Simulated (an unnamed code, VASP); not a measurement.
One calculation of ZnO, two programs

Contents of POSCAR:

```
ZnO
1.0
    3.1842439176      0.0000000000      0.0000000000
   -1.5921219588      2.7576361245      0.0000000000
    0.0000000000      0.0000000000      5.1276088865
Zn O
2 2
Direct
    0.6666666667      0.3333333333      0.5003397240
    0.3333333333      0.6666666667      0.0003397240
    0.6666666667      0.3333333333      0.8799702760
    0.3333333333      0.6666666667      0.3799702760
```

Contents of INCAR.step1:

```
SYSTEM = ZnO
PREC = Accurate
ENCUT = 1480
ISMEAR = 0
SIGMA = 0.02
LREAL = .FALSE.
LASPH = .TRUE.
NELM = 120
NBANDS = 26
GGA = PE
ALGO = Normal
EDIFF = 1E-5
LWAVE = .TRUE.
LCHARG = .FALSE.
GGA_COMPAT = .FALSE.
```

Contents of INCAR.step2:

```
SYSTEM = ZnO
PREC = Accurate
ENCUT = 1480
EDIFF = 1E-6
ISMEAR = 0
SIGMA = 0.02
LREAL = .FALSE.
LASPH = .TRUE.
NELM = 120
ALGO = Normal
ISIF = 2
LWAVE = .FALSE.
LCHARG = .FALSE.
METAGGA = R2SCAN
LMIXTAU = .TRUE.
NBANDS = 26
ISTART = 1
GGA_COMPAT = .FALSE.
```

The input KPOINTS:

```
Automatic mesh
0
G
  12 12 6
  0 0 0
```

Input for the unnamed code:

```yaml
crystal:
  lattice:
    - [3.1842439176, 0.0, 0.0]
    - [-1.5921219588, 2.7576361245, 0.0]
    - [0.0, 0.0, 5.1276088865]
  atoms:
    - { symbol: Zn, position: [0.6666666667, 0.3333333333, 0.500339724] }
    - { symbol: Zn, position: [0.3333333333, 0.6666666667, 0.000339724] }
    - { symbol: O, position: [0.6666666667, 0.3333333333, 0.879970276] }
    - { symbol: O, position: [0.3333333333, 0.6666666667, 0.379970276] }
basis:
  ecutwfc: 500
kpoints:
  mp_grid: { grid: [12, 12, 6] }
  band_path: { path: [VBM, CBM], npoints: 2 }
hamiltonian:
  xc: r2scan
scf:
  occupations: { method: gaussian, width: 0.02 }
output:
  forces: true
  stress: true
  eigenvalues: true
checkpoint:
  read: start.run
  write: ck
  compress: false
  write_wavefunctions: false
  write_every: 100000
```

Alike in both runs: task single point; functional r2SCAN; k mesh 12 × 12 × 6; occupations gaussian, width 0.02 eV; no spin polarisation.

```csv
,VASP,unnamed code
version,VASP 6.6.1,unnamed code
potentials or method,"VASP PAW PBE potentials, release 64 (Zn, O_h)","scalar-relativistic, plane waves, PAW"
plane-wave cutoff (eV),1480,500
valence electrons in the cell,36,36
```

|  | VASP | unnamed code | unnamed code less VASP |
| --- | --- | --- | --- |
| gap on the k mesh at the Fermi level (eV) | 1.31 | 1.31 | -0.001 |
| least direct gap on the mesh (eV) | 1.31 | 1.31 | -0.001 |
| pressure (GPa) | 8.9 | 8.0 | -0.91 |

VASP's potentials were made for PBE, not for r2SCAN.

Cost of the runs:

- unnamed code: 22 s of wall time on 1 thread of an Intel Xeon Platinum 8259CL (Skylake/Cascade Lake), started by `dft run input.yaml --threads 1 --pin off --max-ram 2560MiB --backend cpu --events-out ev --progress --plain --runs-dir out`.

Each time is that of a single run on a shared host, so it is rough. A time includes anything else that the run computed. The unnamed code was a development build. These times show the scale of the cost.
